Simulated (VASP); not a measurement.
# ZrS2 in VASP: single point with PBEsol+D4

Aim: the single point of ZrS2 with PBEsol+D4.

All numbers are computed with VASP 6.6.1; they aren't measurements. Logs are shortened: lines on timing, memory, paths and dates and some standing lists are left out, and cuts for length are marked.

### 1 The cell of the first run

The cell holds a slab with vacuum, 9 atoms: a = 6.325 Å, b = 6.325 Å, c = 24.300 Å, α = 90.00°, β = 90.00°, γ = 120.00°.

### 2 Single point, PBEsol+D4

File INCAR:

```
PREC = Accurate
ENCUT = 400
EDIFF = 1E-6
ISMEAR = 0
SIGMA = 0.04
LREAL = False
LASPH = True
NELM = 120
ALGO = Normal
ISIF = 2
LWAVE = False
LCHARG = False
LDIPOL = True
IDIPOL = 3
DIPOL = 0.5 0.5 0.632
GGA = PS
IVDW = 13
NBANDS = 46
GGA_COMPAT = False
NELMDL = -8
```

File KPOINTS:

```
regular mesh
0
Gamma
  6 6 1
```

File POSCAR:

```
ZrS2
1.0
    6.3246600316      0.0000000000      0.0000000000
   -3.1623300158      5.4773162577      0.0000000000
    0.0000000000      0.0000000000     24.3000000000
S Zr
6 3
Direct
    0.5000000000      0.3333330000      0.5728734972
    0.1631741750      0.6649687277      0.5728510782
    0.8315205072      0.9964946818      0.5728506105
    0.1662923447     -0.0003282216      0.6911028206
    0.8316025564      0.3302283311      0.6911059212
    0.4968562240      0.6649479929      0.6911068540
    0.1649146249      0.3316274902      0.6315246414
    0.8315857887      0.6649531437      0.6330199096
    0.4982610292     -0.0017227182      0.6316414671
```

Potentials or basis: VASP PAW PBE potentials, release 64 (S, Zr_sv).

Run with:

```console
$ cat potpaw_PBE.64/S/POTCAR potpaw_PBE.64/Zr_sv/POTCAR > POTCAR
$ mpirun -np 1 vasp_std > vasp.out
```

OUTCAR:

```text
PREC = Accurate
   ENCUT = 400
   EDIFF = 1E-6
   ISMEAR = 0
   LREAL = False
   LASPH = True
   NELM = 120
   ISIF = 2
   GGA = PS
   IVDW = 13
   NELMDL = -8

 ion  position               nearest neighbor table
   1  0.500  0.333  0.573-   7 2.55   9 2.55   8 2.56
   2  0.163  0.665  0.573-   7 2.55   9 2.55   8 2.56
   3  0.832  0.996  0.573-   7 2.55   9 2.55   8 2.56
   4  0.166  1.000  0.691-   8 2.54   9 2.55   7 2.55
   5  0.832  0.330  0.691-   8 2.54   9 2.55   7 2.55
   6  0.497  0.665  0.691-   8 2.54   9 2.55   7 2.55
   7  0.165  0.332  0.632-   1 2.55   2 2.55   3 2.55   5 2.55   6 2.55   4 2.55   9 3.65   9 3.65
                             8 3.65   9 3.65   8 3.65   8 3.65
   8  0.832  0.665  0.633-   4 2.54   6 2.54   5 2.54   1 2.56   3 2.56   2 2.56   9 3.65   7 3.65
                             9 3.65   9 3.65   7 3.65   7 3.65
   9  0.498  0.998  0.632-   1 2.55   3 2.55   2 2.55   6 2.55   5 2.55   4 2.55   7 3.65   7 3.65
                             8 3.65   7 3.65   8 3.65   8 3.65

  LATTYP: Found a hexagonal cell.
 ALAT       =     6.3246600316
 C/A-ratio  =     3.8421037461

  Lattice vectors:

 A1 = (   6.3246600316,   0.0000000000,   0.0000000000)
 A2 = (  -3.1623300158,   5.4773162577,   0.0000000000)
 A3 = (   0.0000000000,   0.0000000000,  24.3000000000)

Analysis of symmetry for initial positions (statically):
=====================================================================
 Subroutine PRICEL returns:
 Original cell was already a primitive cell.

 Routine SETGRP: Setting up the symmetry group for a
 hexagonal supercell.

 Subroutine GETGRP returns: Found  1 space group operations
 (whereof  1 operations were pure point group operations)
 out of a pool of 24 trial point group operations.

The static configuration has the point symmetry C_1 .

Analysis of symmetry for dynamics (positions and initial velocities):
=====================================================================
 Subroutine PRICEL returns:
 Original cell was already a primitive cell.

 Routine SETGRP: Setting up the symmetry group for a
 hexagonal supercell.

 Subroutine GETGRP returns: Found  1 space group operations
 (whereof  1 operations were pure point group operations)
 out of a pool of 24 trial point group operations.

The dynamic configuration has the point symmetry C_1 .

 Subroutine INISYM returns: Found  1 space group operations
 (whereof  1 operations are pure point group operations),
 and found     1 'primitive' translations

----------------------------------------------------------------------------------------

                                     Primitive cell

  volume of cell :     841.8046

[... 116 lines left out ...]
     AMIX     =   0.40;   BMIX     =  1.00
     AMIX_MAG =   1.60;   BMIX_MAG =  1.00
  volume/ion in A,a.u.               =      93.53       631.20
  Fermi-wavevector in a.u.,A,eV,Ry     =   0.721299  1.363057  7.078731  0.520272
  Thomas-Fermi vector in A             =   1.810971
   LORBIT       =      0    0 simple, 1 ext, 2 COOP (PROOUT), +10 PAW based schemes
   GGA     = PS    functional components
   LHFCALC =     F    Hartree Fock is set to
   AEXX    =    0.0000 exact exchange contribution
   IVDW    =    13    specifies the selected vdW correction
   LEPSILON=     F    determine dielectric tensor
   LRPA    =     F    only Hartree local field effects (RPA)
 non-spin polarized calculation
 Gauss-broadening in eV      SIGMA  =   0.04
  energy-cutoff  :      400.00
  volume of cell :      841.80
 maximum number of plane-waves:     15348
 NGX is ok and might be reduce to    42
   NGX = 21   NGY = 21   NGZ = 79

 number of electron      72.0000009 magnetization

 dipolmoment           0.000000      0.000000     -0.002351 electrons x Angstroem

 Free energy of the ion-electron system (eV)
  ---------------------------------------------------
  ext. energy  EPLUGINS =         0.00000000
  ---------------------------------------------------
  free energy    TOTEN  =       -67.55047713 eV

  energy without entropy =      -67.55047713  energy(sigma->0) =      -67.55047713

 E-fermi :  -3.5212     XC(G=0):  -2.7235

 val. band max:       -3.7718622566   @ k =   0.0000   0.0000   0.0000
 cond. band min:      -2.6659180607   @ k =   0.0000   0.5000   0.0000
 fundamental gap:      1.1059441959
 Fermi energy:        -3.5212252803

 k-point     1 :       0.0000    0.0000    0.0000
  band No.  band energies     occupation
      1     -52.4680      2.00000
      2     -52.4465      2.00000
      3     -52.4414      2.00000
      4     -30.6148      2.00000
      5     -30.6148      2.00000
      6     -30.6112      2.00000
[... 969 lines left out ...]
     45      -0.2821      0.00000
     46       1.4926      0.00000

------------------------ aborting loop because EDIFF is reached ----------------------------------------

 vacuum level on the upper side and lower side of the slab       (xc-potential included)        -0.026        -0.011

  DFT-D4 for vdW energy calculation

  Edisp (eV):   -0.90126

  FORCE on cell =-STRESS in cart. coord.  units (eV):
  Direction    XX          YY          ZZ          XY          YZ          ZX
  --------------------------------------------------------------------------------------
  -------------------------------------------------------------------------------------
  Total      -1.75451    -1.75612    -0.00134    -0.00119    -0.00319    -0.00217
  in kB      -3.33931    -3.34236    -0.00256    -0.00226    -0.00607    -0.00414
  external pressure =       -2.23 kB  Pullay stress =        0.00 kB

 VOLUME and BASIS-vectors are now :
 -----------------------------------------------------------------------------
  energy-cutoff  :      400.00
  volume of cell :      841.80
      direct lattice vectors                 reciprocal lattice vectors
     6.324660032  0.000000000  0.000000000     0.158111265  0.091285582  0.000000000
    -3.162330016  5.477316258  0.000000000     0.000000000  0.182571163  0.000000000
     0.000000000  0.000000000 24.300000000     0.000000000  0.000000000  0.041152263

 POSITION                                       TOTAL-FORCE (eV/Angst)
 -----------------------------------------------------------------------------------
      2.10822      1.82577     13.92083        -0.011069     -0.022622     -0.002106
     -1.07083      3.64224     13.92028         0.025532      0.002091      0.002042
      2.10784      5.45812     13.92027        -0.013506      0.021927      0.002106
     -2.10955      5.47552     16.79380        -0.002774      0.001657      0.030350
      4.21531      1.80877     16.79387         0.002466      0.001637      0.030185
      1.03966      3.64213     16.79390        -0.000016     -0.003726      0.030138
     -0.00569      1.81643     15.34605        -0.000430     -0.000859     -0.021376
      3.15670      3.64216     15.38238         0.000405      0.000436     -0.041068
     -0.00555      5.46788     15.34889        -0.000609     -0.000541     -0.030271
 -----------------------------------------------------------------------------------
    total drift:                                0.000592      0.000992     -0.002083

  FREE ENERGIE OF THE ION-ELECTRON SYSTEM (eV)
  ---------------------------------------------------
  free  energy   TOTEN  =       -68.4517333712 eV

  energy  without entropy=      -68.4517333712  energy(sigma->0) =      -68.45173337

 vacuum level on the upper side and lower side of the slab         2.554         2.567
```

OSZICAR:

```text
N       E                     dE             d eps       ncg     rms          rms(c)
DAV:   1     0.601779929594E+03    0.60178E+03   -0.26610E+04  2328   0.970E+02
DAV:   2     0.143789812932E+02   -0.58740E+03   -0.57796E+03  2566   0.262E+02
DAV:   3    -0.683874028877E+02   -0.82766E+02   -0.82353E+02  2498   0.915E+01
[... 19 lines left out ...]
DAV:  23    -0.675504546811E+02   -0.30205E-04   -0.96625E-07  1574   0.218E-03    0.277E-03
DAV:  24    -0.675504686919E+02   -0.14011E-04   -0.49881E-07  1456   0.146E-03    0.532E-04
DAV:  25    -0.675504742657E+02   -0.55737E-05   -0.16158E-07  1318   0.829E-04    0.387E-04
DAV:  26    -0.675504762376E+02   -0.19719E-05   -0.77507E-08  1280   0.561E-04    0.318E-04
DAV:  27    -0.675504771257E+02   -0.88813E-06   -0.40748E-08  1280   0.393E-04
   1 F= -.68451733E+02 E0= -.68451733E+02  d E =-.110861E-19
```

It took 40 min on 1 thread of Intel Xeon 8259CL, shared host; peak memory 0.83 GiB.

What came out:

```yaml
Free_energy: -68.4517 eV
Largest_force: 0.041 eV/Å
Band_gap_on_the_k_mesh: 1.11 eV
Dispersion_energy_per_atom: -0.100 eV
```

Forces in eV/Å, atoms in the order of the input:
```
S   -0.011 -0.023 -0.002
S    0.026  0.002  0.002
S   -0.014  0.022  0.002
S   -0.003  0.002  0.030
S    0.002  0.002  0.030
S    0.000 -0.004  0.030
Zr   0.000 -0.001 -0.021
Zr   0.000  0.000 -0.041
Zr  -0.001 -0.001 -0.030
```

Levels at points of the mesh, in eV from the valence-band top:
```
           k point  band 33  band 34  band 35  band 36  band 37  band 38  band 39  band 40
(0.00, 0.00, 0.00)    -1.58    -0.86     0.00     0.00     1.63     1.63     2.35     2.36
(0.50, 0.00, 0.00)    -1.18    -0.95    -0.48    -0.48     1.11     2.08     2.08     2.37
(0.00, 0.50, 0.00)    -1.18    -0.95    -0.48    -0.48     1.11     2.08     2.08     2.37
(0.50, 0.50, 0.00)    -1.18    -0.95    -0.48    -0.48     1.11     2.08     2.08     2.37
```

Caveat: the PAW data sets were made with another functional, which shifts forces and pressure a little.
